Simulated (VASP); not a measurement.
# Sr2Be3Fe in VASP: single point with PBE

Aim: the single point of Sr2Be3Fe with PBE.

Program: VASP 6.6.1. These are calculated values, not measurements. Logs are shortened: lines on timing, memory, paths and dates and some standing lists are left out, and cuts for length are marked.

**1. The cell of the first run**

The cell holds a disordered packing, 12 atoms: a = 7.193 Å, b = 5.835 Å, c = 7.678 Å, α = 102.02°, β = 71.92°, γ = 91.22°.

**2. Single point, PBE**

Contents of INCAR:

```
PREC = Accurate
ENCUT = 520
EDIFF = 1E-7
ISMEAR = -1
SIGMA = 0.1
LREAL = F
LASPH = T
NELM = 60
ALGO = Normal
ISIF = 2
LWAVE = F
LCHARG = F
GGA = PE
NBANDS = 46
```

Contents of KPOINTS:

```
Automatic mesh
0
Gamma
  3 3 3
```

Contents of POSCAR:

```
Sr2Be3Fe
1.0
    7.1150420000     -0.0541930000      1.0559150000
   -0.0431020000      5.8290090000     -0.2553870000
    1.2922860000     -1.2640380000      7.4620980000
Sr Fe Be
4 2 6
Direct
    0.0298900000      0.7987120000      0.5749970000
    0.1277960000      0.0384860000      0.0064100000
    0.8611830000      0.5099060000      0.9492510000
    0.5394410000      0.6352650000      0.4176610000
    0.2031030000      0.2981900000      0.5664780000
    0.5517640000      0.2379150000      0.6477400000
    0.6850080000      0.0507170000      0.8694790000
    0.9125240000      0.3773500000      0.3599150000
    0.4452700000      0.6504770000      0.0171600000
    0.6555400000      0.9960100000      0.1655570000
    0.3234000000      0.9659490000      0.2734330000
    0.8277040000      0.0005370000      0.3689300000
```

Potentials or basis: VASP PAW PBE potentials, release 64 (Sr_sv, Fe, Be).

Started as:

```console
> cat potpaw_PBE.64/Sr_sv/POTCAR potpaw_PBE.64/Fe/POTCAR potpaw_PBE.64/Be/POTCAR > POTCAR
> mpirun -np 1 vasp_std > vasp.out
```

OUTCAR:

```text
PREC = Accurate
   ENCUT = 520
   EDIFF = 1E-7
   ISMEAR = -1
   LREAL = F
   LASPH = T
   NELM = 60
   ISIF = 2
   GGA = PE

 ion  position               nearest neighbor table
   1  0.030  0.799  0.575-  12 2.88   8 2.93  11 2.93   7 2.95   5 3.15   5 3.18   3 3.51   4 3.57
                             2 3.59   4 4.10   3 4.48   2 4.70
   2  0.128  0.038  0.006-  11 2.92   8 2.99  12 2.99  10 3.26   9 3.28   3 3.56   1 3.59   3 3.62
                             7 3.66   6 3.77   5 3.87   1 4.70   4 4.72
   3  0.861  0.510  0.949-   7 2.97   9 2.98  10 3.11   5 3.22   1 3.51   8 3.53   4 3.55   2 3.56
                             2 3.62   7 3.66   6 3.79   1 4.48
   4  0.539  0.635  0.418-  12 2.94   8 2.97  11 3.07  10 3.08   5 3.17   6 3.21   9 3.37   3 3.55
                             1 3.57   6 3.60   1 4.10   2 4.72
   5  0.203  0.298  0.566-  11 2.57   6 2.81   1 3.15   4 3.17   1 3.18   3 3.22   2 3.87
   6  0.552  0.238  0.648-  12 2.59   7 2.62   5 2.81   4 3.21   4 3.60   2 3.77   3 3.79
   7  0.685  0.051  0.869-  10 2.31   6 2.62   1 2.95   3 2.97   2 3.66   3 3.66
   8  0.913  0.377  0.360-  12 2.28   1 2.93   4 2.97   2 2.99   3 3.53
   9  0.445  0.650  0.017-  11 2.35   3 2.98   2 3.28   4 3.37
  10  0.656  0.996  0.166-  12 2.27  11 2.29   7 2.31   4 3.08   3 3.11   2 3.26
  11  0.323  0.966  0.273-  10 2.29   9 2.35   5 2.57   2 2.92   1 2.93   4 3.07
  12  0.828  0.001  0.369-  10 2.27   8 2.28   6 2.59   1 2.88   4 2.94   2 2.99

  LATTYP: Found a triclinic cell.
 ALAT       =     9.1652430560
 B/A-ratio  =     1.3739723915
 C/A-ratio  =     0.9537261800
 COS(alpha) =     0.0111586856
 COS(beta)  =     0.5371865251
 COS(gamma) =     0.7955109272

  Lattice vectors:

 A1 = (   7.0719400000,   5.7748160000,   0.8005280000)
 A2 = (   8.3642260000,   4.5107780000,   8.2626260000)
 A3 = (   5.8227560000,   1.2098450000,  -6.4061830000)

Analysis of symmetry for initial positions (statically):
=====================================================================
 Subroutine PRICEL returns:
 Original cell was already a primitive cell.

 Routine SETGRP: Setting up the symmetry group for a
 triclinic supercell.

 Subroutine GETGRP returns: Found  1 space group operations
 (whereof  1 operations were pure point group operations)
 out of a pool of  2 trial point group operations.

The static configuration has the point symmetry C_1 .

Analysis of symmetry for dynamics (positions and initial velocities):
=====================================================================
 Subroutine PRICEL returns:
 Original cell was already a primitive cell.

 Routine SETGRP: Setting up the symmetry group for a
 triclinic supercell.

 Subroutine GETGRP returns: Found  1 space group operations
 (whereof  1 operations were pure point group operations)
 out of a pool of  2 trial point group operations.

The dynamic configuration has the point symmetry C_1 .

 Subroutine INISYM returns: Found  1 space group operations
 (whereof  1 operations are pure point group operations),
 and found     1 'primitive' translations

----------------------------------------------------------------------------------------

                                     Primitive cell

  volume of cell :     299.2876

  direct lattice vectors                    reciprocal lattice vectors
     7.115042000 -0.054193000  1.055915000     0.144255298 -0.000028072 -0.024986885
    -0.043102000  5.829009000 -0.255387000    -0.003108459  0.172839108  0.029816309
     1.292286000 -1.264038000  7.462098000    -0.020519054  0.005919314  0.138566758

  length of vectors
     7.193171486  5.834760169  7.677936033     0.146403334  0.175419589  0.140202768

  position of ions in fractional coordinates (direct lattice)
     0.029890000  0.798712000  0.574997000
     0.127796000  0.038486000  0.006410000
     0.861183000  0.509906000  0.949251000
     0.539441000  0.635265000  0.417661000
     0.203103000  0.298190000  0.566478000
     0.551764000  0.237915000  0.647740000
     0.685008000  0.050717000  0.869479000
     0.912524000  0.377350000  0.359915000
     0.445270000  0.650477000  0.017160000
     0.655540000  0.996010000  0.165557000
     0.323400000  0.965949000  0.273433000
     0.827704000  0.000537000  0.368930000

  ion indices of the primitive-cell ions
   primitive index   ion index
                 1           1
                 2           2
                 3           3
                 4           4
                 5           5
                 6           6
                 7           7
                 8           8
                 9           9
                10          10
                11          11
                12          12

----------------------------------------------------------------------------------------

 KPOINTS: Automatic mesh

Automatic generation of k-mesh.
 Grid dimensions read from file:
 generate k-points for:    3    3    3

 Generating k-lattice:

  Cartesian coordinates                     Fractional coordinates (reciprocal lattice)
     0.048085099 -0.000009357 -0.008328962     0.333333333 -0.000000000  0.000000000
    -0.001036153  0.057613036  0.009938770     0.000000000  0.333333333 -0.000000000
    -0.006839685  0.001973105  0.046188919     0.000000000 -0.000000000  0.333333333

  Length of vectors
     0.048801111  0.058473196  0.046734256

  Shift w.r.t. Gamma in fractional coordinates (k-lattice)
     0.000000000  0.000000000  0.000000000

 Subroutine IBZKPT returns following result:
 ===========================================

 Found     14 irreducible k-points:

 Following reciprocal coordinates:
            Coordinates               Weight
  0.000000  0.000000  0.000000      1.000000
  0.333333  0.000000 -0.000000      2.000000
  0.000000  0.333333 -0.000000      2.000000
  0.333333  0.333333  0.000000      2.000000
 -0.333333  0.333333  0.000000      2.000000
  0.000000  0.000000  0.333333      2.000000
  0.333333  0.000000  0.333333      2.000000
 -0.333333  0.000000  0.333333      2.000000
  0.000000  0.333333  0.333333      2.000000
  0.333333  0.333333  0.333333      2.000000
 -0.333333  0.333333  0.333333      2.000000
  0.000000 -0.333333  0.333333      2.000000
  0.333333 -0.333333  0.333333      2.000000
 -0.333333 -0.333333  0.333333      2.000000
   k-points           NKPTS =     14   k-points in BZ     NKDIM =     14   number of bands    NBANDS=     46
   number of dos      NEDOS =    301   number of ions     NIONS =     12
   total plane-waves  NPLWV = 155520
   dimension x,y,z NGX =    54 NGY =   48 NGZ =   60
   dimension x,y,z NGXF=   108 NGYF=   96 NGZF=  120
   ions per type =               4   2   6
   NGX,Y,Z   is equivalent  to a cutoff of  12.48, 13.68, 12.99 a.u.
   NGXF,Y,Z  is equivalent  to a cutoff of  24.96, 27.35, 25.98 a.u.
 SYSTEM =  unknown system
   PREC   = accura    normal or accurate (medium, high low for compatibility)
   ISTART =      0    job   : 0-new  1-cont  2-samecut
   ICHARG =      2    charge: 1-file 2-atom 10-const
   ISPIN  =      1    spin polarized calculation?
   LNONCOLLINEAR =      F non collinear calculations
   LSORBIT =      F    spin-orbit coupling
   LASPH  =      T    aspherical Exc in radial PAW
   ENCUT  =  520.0 eV  38.22 Ry    6.18 a.u.  13.37 10.85 14.28*2*pi/ulx,y,z
   NELM   =     60;   NELMIN=  2; NELMDL= -5     # of ELM steps
   EDIFF  = 0.1E-06   stopping-criterion for ELM
   LREAL  =      F    real-space projection
   EDIFFG = 0.1E-05   stopping-criterion for IOM
   NSW    =      0    number of steps for IOM
   IBRION =     -1    ionic relax: 0-MD 1-quasi-New 2-CG
   NFREE  =      0    steps in history (QN), initial steepest desc. (CG)
   ISIF   =      2    stress and relaxation
   ISYM   =      2    0-nonsym 1-usesym 2-fastsym
   POTIM  = 0.5000    time-step for ionic-motion
   TEBEG  =    0.0;   TEEND  =   0.0 temperature during run
   PSTRESS=    0.0 pullay stress
   NELECT =      68.0000    total number of electrons
   NUPDOWN=      -1.0000    fix difference up-down
   EMIN   =  10.00;   EMAX   =-10.00  energy-range for DOS
   EFERMI =   0.00;   METHOD = LEGACY
   ISMEAR =    -1;   SIGMA  =   0.10  broadening in eV -4-tet -1-fermi 0-gaus
   EFERMI_NEDOS =   21; number of points for ismear=-14 and -15
   IALGO  =     38    algorithm
   IMIX   =      4    mixing-type and parameters
     AMIX     =   0.40;   BMIX     =  1.00
     AMIX_MAG =   1.60;   BMIX_MAG =  1.00
  volume/ion in A,a.u.               =      24.94       168.31
  Fermi-wavevector in a.u.,A,eV,Ry     =   0.998960  1.887761 13.577550  0.997922
  Thomas-Fermi vector in A             =   2.131219
   LORBIT       =      0    0 simple, 1 ext, 2 COOP (PROOUT), +10 PAW based schemes
   GGA     = PE    functional components
   LHFCALC =     F    Hartree Fock is set to
   AEXX    =    0.0000 exact exchange contribution
   IVDW    =     0    specifies the selected vdW correction
   LEPSILON=     F    determine dielectric tensor
   LRPA    =     F    only Hartree local field effects (RPA)
 non-spin polarized calculation
  energy-cutoff  :      520.00
  volume of cell :      299.29
 maximum number of plane-waves:      8079
 NGX is ok and might be reduce to    54
   NGX = 27   NGY = 21   NGZ = 29

 number of electron      68.0000002 magnetization

 Free energy of the ion-electron system (eV)
  ---------------------------------------------------
  ext. energy  EPLUGINS =         0.00000000
  ---------------------------------------------------
  free energy    TOTEN  =       -32.49240496 eV

  energy without entropy =      -31.93926526  energy(sigma->0) =      -32.21583511

 E-fermi :   1.8266     XC(G=0):  -8.5126

 val. band max:        1.8091451472   @ k =  -0.3333   0.0000   0.3333
 cond. band min:       1.8336667784   @ k =   0.3333   0.0000  -0.0000
 fundamental gap:      0.0245216312
 Fermi energy:         1.8266084221

 k-point     1 :       0.0000    0.0000    0.0000
  band No.  band energies     occupation
      1     -33.8782      2.00000
      2     -33.7720      2.00000
      3     -33.3868      2.00000
      4     -33.3582      2.00000
      5     -16.1463      2.00000
      6     -16.0030      2.00000
[... 38 lines left out ...]
     45       3.9236      0.00000
     46       4.1326      0.00000

 k-point     2 :       0.3333    0.0000   -0.0000
  band No.  band energies     occupation
      1     -33.8781      2.00000
      2     -33.7719      2.00000
      3     -33.3844      2.00000
      4     -33.3606      2.00000
      5     -16.1449      2.00000
      6     -16.0005      2.00000
[... 38 lines left out ...]
     45       3.8913      0.00000
     46       4.1418      0.00000

 k-point     3 :       0.0000    0.3333   -0.0000
  band No.  band energies     occupation
      1     -33.8746      2.00000
      2     -33.7755      2.00000
      3     -33.3867      2.00000
      4     -33.3581      2.00000
      5     -16.1334      2.00000
      6     -16.0406      2.00000
[... 38 lines left out ...]
     45       3.9878      0.00000
     46       4.3014      0.00000

 k-point     4 :       0.3333    0.3333    0.0000
  band No.  band energies     occupation
      1     -33.8746      2.00000
      2     -33.7755      2.00000
      3     -33.3843      2.00000
      4     -33.3606      2.00000
      5     -16.1333      2.00000
      6     -16.0411      2.00000
[... 430 lines left out ...]
     45       4.1625      0.00000
     46       4.3152      0.00000

 k-point    13 :       0.3333   -0.3333    0.3333
  band No.  band energies     occupation
      1     -33.8745      2.00000
      2     -33.7755      2.00000
      3     -33.3837      2.00000
      4     -33.3612      2.00000
      5     -16.1344      2.00000
      6     -16.0383      2.00000
[... 38 lines left out ...]
     45       4.0081      0.00000
     46       4.3322      0.00000

 k-point    14 :      -0.3333   -0.3333    0.3333
  band No.  band energies     occupation
      1     -33.8745      2.00000
      2     -33.7755      2.00000
      3     -33.3844      2.00000
      4     -33.3605      2.00000
      5     -16.1330      2.00000
      6     -16.0392      2.00000
[... 38 lines left out ...]
     45       4.1028      0.00000
     46       4.2461      0.00000

------------------------ aborting loop because EDIFF is reached ----------------------------------------

  FORCE on cell =-STRESS in cart. coord.  units (eV):
  Direction    XX          YY          ZZ          XY          YZ          ZX
  --------------------------------------------------------------------------------------
  -------------------------------------------------------------------------------------
  Total       -8.6688182     -7.2369442    -11.0559873      0.3856811     -4.6128829     -2.6444327
  in kB      -46.4068189    -38.7415622    -59.1860604      2.0646683    -24.6941645    -14.1564518
  external PRESSURE =     -48.1114805 kB  Pullay stress =       0.0000000 kB

 VOLUME and BASIS-vectors are now :
 -----------------------------------------------------------------------------
  energy-cutoff  :      520.00
  volume of cell :      299.29
      direct lattice vectors                 reciprocal lattice vectors
     7.115042000 -0.054193000  1.055915000     0.144255298 -0.000028072 -0.024986885
    -0.043102000  5.829009000 -0.255387000    -0.003108459  0.172839108  0.029816309
     1.292286000 -1.264038000  7.462098000    -0.020519054  0.005919314  0.138566758

 POSITION                                       TOTAL-FORCE (eV/Angst)
 -----------------------------------------------------------------------------------
      0.92130      3.92726      4.11826        -0.004145      0.343662     -0.345742
      0.91590      0.20931      0.17294         1.043119      0.487571     -0.378224
      7.33208      1.72569      7.86252         0.152243     -0.354037     -0.149140
      4.35050      3.14579      3.52399        -0.417161     -0.596719      0.767656
      2.16429      1.01110      4.36542         0.871823     -1.230013     -0.494175
      4.75263      0.53814      5.35535         0.192971     -0.261268     -0.222412
      5.99529     -0.84055      7.19850        -1.289847      0.065122     -0.157200
      6.94150      1.69518      3.55290        -0.017501     -1.040775      0.664016
      3.16225      3.74581      0.43209        -0.221347      0.468663     -0.041451
      4.83521      5.56096      1.67323         0.027324      0.356687     -0.173478
      2.61272      5.26737      2.13518         0.412800      0.707453      0.296839
      6.36589     -0.50807      3.62684        -0.750278      1.053655      0.233311
 -----------------------------------------------------------------------------------
    total drift:                               -0.000106     -0.000070     -0.000425

  FREE ENERGIE OF THE ION-ELECTRON SYSTEM (eV)
  ---------------------------------------------------
  free  energy   TOTEN  =       -32.4924049613 eV

  energy  without entropy=      -31.9392652566  energy(sigma->0) =      -32.21583511
```

It took 10 min on 1 thread of Intel Xeon Platinum 8488C (Sapphire Rapids), shared host; peak memory 0.48 GiB.

Results:

```
Free energy            : -32.4924 eV
Pressure               : -4.8 GPa
Largest force          : 1.587 eV/Å
Band gap on the k mesh : zero (bands 34 and 35 overlap by 0.04 eV)
```

Forces in eV/Å, atoms in the order of the input:
```
Sr  -0.004  0.344 -0.346
Sr   1.043  0.488 -0.378
Sr   0.152 -0.354 -0.149
Sr  -0.417 -0.597  0.768
Fe   0.872 -1.230 -0.494
Fe   0.193 -0.261 -0.222
Be  -1.290  0.065 -0.157
Be  -0.018 -1.041  0.664
Be  -0.221  0.469 -0.041
Be   0.027  0.357 -0.173
Be   0.413  0.707  0.297
Be  -0.750  1.054  0.233
```

Levels at points of the mesh, in eV from the Fermi level:
| k point | band 31 | band 32 | band 33 | band 34 | band 35 | band 36 | band 37 | band 38 |
| --- | --- | --- | --- | --- | --- | --- | --- | --- |
| (0.00, 0.00, 0.00) | -0.31 | -0.25 | -0.18 | -0.07 | 0.01 | 0.16 | 0.26 | 0.43 |

Caveat: the k points lie up to 0.37 Å⁻¹ apart; the run has no spin polarisation. Spin polarisation is off, so any magnetic state and its effect on volume and gap are missing.
